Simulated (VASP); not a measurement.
# BaF2 (Fm-3m) in VASP: single point with PBEsol

Aim: the single point of BaF2 with PBEsol.

Everything below comes from runs of VASP 6.6.1. Logs are shortened: lines on timing, memory, paths and dates and some standing lists are left out, and cuts for length are marked.

### 1 The cell of the first run

The structure is cubic, space group Fm-3m (No. 225). Conventional cell: a = 6.138 Å, b = 6.138 Å, c = 6.138 Å, α = 90.00°, β = 90.00°, γ = 90.00°. Within 3.5 Å of Ba (site symmetry m-3m) lie 8 F at 2.66 Å. F (site symmetry -43m) has 4 Ba at 2.66 Å and 6 F at 3.07 Å within 3.5 Å.

### 2 Single point, PBEsol

Input file INCAR:

```
SYSTEM = BaF2
PREC = Accurate ; ENCUT = 1350
EDIFF = 1E-6 ; ISMEAR = -1
SIGMA = 0.1 ; LREAL = .FALSE.
LASPH = .TRUE. ; NELM = 120
ALGO = Normal ; ISIF = 2
LWAVE = .FALSE. ; LCHARG = .TRUE.
GGA = PS ; LELF = .TRUE.
LVHAR = .TRUE. ; NBANDS = 19
GGA_COMPAT = .FALSE.
```

Input file KPOINTS:

```
regular mesh
0
G
  10 10 10
  0 0 0
```

Input file POSCAR:

```
BaF2
1.0
    3.0689010630      3.0689010630      0.0000000000
   -3.0689010630      3.0689010630      0.0000000000
    0.0000000000      3.0689010630      3.0689010630
Ba F
1 2
Direct
    0.0000000000      0.0000000000      0.0000000000
    0.2500000000      0.7500000000      0.5000000000
    0.7500000000      0.2500000000      0.5000000000
```

Potentials or basis: VASP PAW PBE potentials, release 64 (Ba_sv, F_h).

The run is started by

```
$ cat potpaw_PBE.64/Ba_sv/POTCAR potpaw_PBE.64/F_h/POTCAR > POTCAR
$ mpirun -np 1 vasp_std > vasp.out
```

OUTCAR:

```text
SYSTEM = BaF2
   PREC = Accurate
   ENCUT = 1350
   EDIFF = 1E-6
   ISMEAR = -1
   LREAL = .FALSE.
   LASPH = .TRUE.
   NELM = 120
   ISIF = 2
   GGA = PS

 ion  position               nearest neighbor table
   1  0.000  0.000  0.000-   3 2.66   2 2.66   2 2.66   3 2.66   2 2.66   3 2.66   3 2.66   2 2.66

   2  0.250  0.750  0.500-   1 2.66   1 2.66   1 2.66   1 2.66
   3  0.750  0.250  0.500-   1 2.66   1 2.66   1 2.66   1 2.66

  LATTYP: Found a face centered cubic cell.
 ALAT       =     6.1378021260

  Lattice vectors:

 A1 = (   0.0000000000,   3.0689010630,   3.0689010630)
 A2 = (   3.0689010630,   0.0000000000,   3.0689010630)
 A3 = (   3.0689010630,   3.0689010630,   0.0000000000)

Analysis of symmetry for initial positions (statically):
=====================================================================
 Subroutine PRICEL returns:
 Original cell was already a primitive cell.

 Routine SETGRP: Setting up the symmetry group for a
 face centered cubic supercell.

 Subroutine GETGRP returns: Found 48 space group operations
 (whereof 48 operations were pure point group operations)
 out of a pool of 48 trial point group operations.

The static configuration has the point symmetry O_h .

Analysis of symmetry for dynamics (positions and initial velocities):
=====================================================================
 Subroutine PRICEL returns:
 Original cell was already a primitive cell.

 Routine SETGRP: Setting up the symmetry group for a
 face centered cubic supercell.

 Subroutine GETGRP returns: Found 48 space group operations
 (whereof 48 operations were pure point group operations)
 out of a pool of 48 trial point group operations.

The dynamic configuration has the point symmetry O_h .

 Subroutine INISYM returns: Found 48 space group operations
 (whereof 48 operations are pure point group operations),
 and found     1 'primitive' translations

----------------------------------------------------------------------------------------

                                     Primitive cell

  volume of cell :      57.8068

  direct lattice vectors                    reciprocal lattice vectors
     3.068901063  3.068901063  0.000000000     0.162924770  0.162924770 -0.162924770
    -3.068901063  3.068901063  0.000000000    -0.162924770  0.162924770 -0.162924770
     0.000000000  3.068901063  3.068901063     0.000000000  0.000000000  0.325849540

  length of vectors
     4.340081505  4.340081505  4.340081505     0.282193980  0.282193980  0.325849540

  position of ions in fractional coordinates (direct lattice)
     0.000000000  0.000000000  0.000000000
     0.250000000  0.750000000  0.500000000
     0.750000000  0.250000000  0.500000000

  ion indices of the primitive-cell ions
   primitive index   ion index
                 1           1
                 2           2
                 3           3

----------------------------------------------------------------------------------------

 KPOINTS: regular mesh

Automatic generation of k-mesh.
 Grid dimensions read from file:
 generate k-points for:   10   10   10

 Generating k-lattice:

  Cartesian coordinates                     Fractional coordinates (reciprocal lattice)
     0.016292477  0.016292477 -0.016292477     0.100000000  0.000000000  0.000000000
    -0.016292477  0.016292477 -0.016292477     0.000000000  0.100000000  0.000000000
     0.000000000  0.000000000  0.032584954     0.000000000  0.000000000  0.100000000

  Length of vectors
     0.028219398  0.028219398  0.032584954

  Shift w.r.t. Gamma in fractional coordinates (k-lattice)
     0.000000000  0.000000000  0.000000000

 Subroutine IBZKPT returns following result:
 ===========================================

 Found     47 irreducible k-points:

 Following reciprocal coordinates:
            Coordinates               Weight
  0.000000  0.000000  0.000000      1.000000
  0.100000  0.000000  0.000000      8.000000
  0.200000  0.000000  0.000000      8.000000
  0.300000  0.000000  0.000000      8.000000
  0.400000  0.000000  0.000000      8.000000
  0.500000  0.000000  0.000000      4.000000
[... 16 lines left out ...]
  0.300000  0.300000  0.000000     12.000000
  0.400000  0.300000  0.000000     24.000000
 [... further k-points ...]
   k-points           NKPTS =     47   k-points in BZ     NKDIM =     47   number of bands    NBANDS=     19
   number of dos      NEDOS =    301   number of ions     NIONS =      3
   total plane-waves  NPLWV = 157464
   dimension x,y,z NGX =    54 NGY =   54 NGZ =   54
   dimension x,y,z NGXF=   108 NGYF=  108 NGZF=  108
   ions per type =               1   2
   NGX,Y,Z   is equivalent  to a cutoff of  20.68, 20.68, 20.68 a.u.
   NGXF,Y,Z  is equivalent  to a cutoff of  41.37, 41.37, 41.37 a.u.
 SYSTEM =  BaF2
   PREC   = accura    normal or accurate (medium, high low for compatibility)
   ISTART =      0    job   : 0-new  1-cont  2-samecut
   ICHARG =      2    charge: 1-file 2-atom 10-const
   ISPIN  =      1    spin polarized calculation?
   LNONCOLLINEAR =      F non collinear calculations
   LSORBIT =      F    spin-orbit coupling
   LASPH  =      T    aspherical Exc in radial PAW
   ENCUT  = 1350.0 eV  99.22 Ry    9.96 a.u.  13.00 13.00 13.00*2*pi/ulx,y,z
   NELM   =    120;   NELMIN=  2; NELMDL= -5     # of ELM steps
   EDIFF  = 0.1E-05   stopping-criterion for ELM
   LREAL  =      F    real-space projection
   EDIFFG = 0.1E-04   stopping-criterion for IOM
   NSW    =      0    number of steps for IOM
   IBRION =     -1    ionic relax: 0-MD 1-quasi-New 2-CG
   NFREE  =      0    steps in history (QN), initial steepest desc. (CG)
   ISIF   =      2    stress and relaxation
   ISYM   =      2    0-nonsym 1-usesym 2-fastsym
   POTIM  = 0.5000    time-step for ionic-motion
   TEBEG  =    0.0;   TEEND  =   0.0 temperature during run
   PSTRESS=    0.0 pullay stress
   NELECT =      24.0000    total number of electrons
   NUPDOWN=      -1.0000    fix difference up-down
   EMIN   =  10.00;   EMAX   =-10.00  energy-range for DOS
   EFERMI =   0.00;   METHOD = LEGACY
   ISMEAR =    -1;   SIGMA  =   0.10  broadening in eV -4-tet -1-fermi 0-gaus
   EFERMI_NEDOS =   21; number of points for ismear=-14 and -15
   IALGO  =     38    algorithm
   IMIX   =      4    mixing-type and parameters
     AMIX     =   0.40;   BMIX     =  1.00
     AMIX_MAG =   1.60;   BMIX_MAG =  1.00
  volume/ion in A,a.u.               =      19.27       130.03
  Fermi-wavevector in a.u.,A,eV,Ry     =   1.221291  2.307905 20.293781  1.491551
  Thomas-Fermi vector in A             =   2.356478
   LORBIT       =      0    0 simple, 1 ext, 2 COOP (PROOUT), +10 PAW based schemes
   GGA     = PS    functional components
   LHFCALC =     F    Hartree Fock is set to
   AEXX    =    0.0000 exact exchange contribution
   IVDW    =     0    specifies the selected vdW correction
   LEPSILON=     F    determine dielectric tensor
   LRPA    =     F    only Hartree local field effects (RPA)
 non-spin polarized calculation
  energy-cutoff  :     1350.00
  volume of cell :       57.81
 maximum number of plane-waves:      6544
 NGX is ok and might be reduce to    54

 number of electron      23.9999999 magnetization

 Free energy of the ion-electron system (eV)
  ---------------------------------------------------
  ext. energy  EPLUGINS =         0.00000000
  ---------------------------------------------------
  free energy    TOTEN  =       -17.64759579 eV

  energy without entropy =      -17.64759579  energy(sigma->0) =      -17.64759579

 E-fermi :   0.6221     XC(G=0):  -9.0574

 val. band max:       -1.7664807482   @ k =   0.2000   0.2000   0.0000
 cond. band min:       4.9898097090   @ k =   0.0000   0.0000   0.0000
 fundamental gap:      6.7562904572
 Fermi energy:         0.6221041263

 k-point     1 :       0.0000    0.0000    0.0000
  band No.  band energies     occupation
      1     -24.7713      2.00000
      2     -20.6236      2.00000
      3     -20.5367      2.00000
      4      -9.5534      2.00000
      5      -9.5534      2.00000
      6      -9.5534      2.00000
[... 11 lines left out ...]
     18       9.8040      0.00000
     19      13.7706      0.00000

 k-point     2 :       0.1000    0.0000    0.0000
  band No.  band energies     occupation
      1     -24.7487      2.00000
      2     -20.6344      2.00000
      3     -20.5659      2.00000
      4      -9.5751      2.00000
      5      -9.5721      2.00000
      6      -9.5721      2.00000
[... 11 lines left out ...]
     18       9.8115      0.00000
     19      13.3017      0.00000

 k-point     3 :       0.2000    0.0000    0.0000
  band No.  band energies     occupation
      1     -24.6880      2.00000
      2     -20.6768      2.00000
      3     -20.6300      2.00000
      4      -9.6272      2.00000
      5      -9.6199      2.00000
      6      -9.6199      2.00000
[... 11 lines left out ...]
     18       9.8393      0.00000
     19      12.4280      0.00000

 k-point     4 :       0.3000    0.0000    0.0000
  band No.  band energies     occupation
      1     -24.6091      2.00000
      2     -20.7731      2.00000
      3     -20.6694      2.00000
      4      -9.6830      2.00000
      5      -9.6770      2.00000
      6      -9.6770      2.00000
[... 407 lines left out ...]
     18       9.9540      0.00000
     19      13.8401      0.00000

 k-point    23 :       0.3000    0.3000    0.0000
  band No.  band energies     occupation
      1     -24.4685      2.00000
      2     -20.8438      2.00000
      3     -20.8341      2.00000
      4      -9.8304      2.00000
      5      -9.8170      2.00000
      6      -9.6686      2.00000
[... 11 lines left out ...]
     18      11.3232      0.00000
     19      12.8646      0.00000

 k-point    24 :       0.4000    0.3000    0.0000
  band No.  band energies     occupation
      1     -24.4448      2.00000
      2     -20.8982      2.00000
      3     -20.8176      2.00000
      4      -9.8923      2.00000
      5      -9.8841      2.00000
      6      -9.5784      2.00000
[... 11 lines left out ...]
     18      11.7657      0.00000
     19      12.5799      0.00000

 [... further k-points ...]

------------------------ aborting loop because EDIFF is reached ----------------------------------------

  FORCE on cell =-STRESS in cart. coord.  units (eV):
  Direction    XX          YY          ZZ          XY          YZ          ZX
  --------------------------------------------------------------------------------------
  -------------------------------------------------------------------------------------
  Total        0.4359246      0.4359246      0.4359246     -0.0000000     -0.0000000      0.0000000
  in kB       12.0821230     12.0821230     12.0821230     -0.0000000     -0.0000000      0.0000000
  external PRESSURE =      12.0821230 kB  Pullay stress =       0.0000000 kB

 VOLUME and BASIS-vectors are now :
 -----------------------------------------------------------------------------
  energy-cutoff  :     1350.00
  volume of cell :       57.81
      direct lattice vectors                 reciprocal lattice vectors
     3.068901063  3.068901063  0.000000000     0.162924770  0.162924770 -0.162924770
    -3.068901063  3.068901063  0.000000000    -0.162924770  0.162924770 -0.162924770
     0.000000000  3.068901063  3.068901063     0.000000000  0.000000000  0.325849540

 POSITION                                       TOTAL-FORCE (eV/Angst)
 -----------------------------------------------------------------------------------
      0.00000      0.00000      0.00000        -0.000000     -0.000000      0.000000
     -1.53445      4.60335      1.53445        -0.000000     -0.000000      0.000000
      1.53445      4.60335      1.53445         0.000000      0.000000     -0.000000
 -----------------------------------------------------------------------------------
    total drift:                               -0.000000     -0.000000     -0.000000

  FREE ENERGIE OF THE ION-ELECTRON SYSTEM (eV)
  ---------------------------------------------------
  free  energy   TOTEN  =       -17.6475957865 eV

  energy  without entropy=      -17.6475957864  energy(sigma->0) =      -17.64759579
```

Run time: 3 min. Hardware: 1 thread of AMD EPYC 7R13 (Zen 3), shared host; peak memory 0.49 GiB.

What came out:

```
Free energy            : -17.6476 eV
Pressure               : 1.2 GPa
Band gap on the k mesh : 6.76 eV (least direct gap 6.85 eV)
```

Caveat: the PAW data sets were made with another functional, which shifts forces and pressure a little; spin-orbit coupling is left out, which moves the levels of the heavy elements.
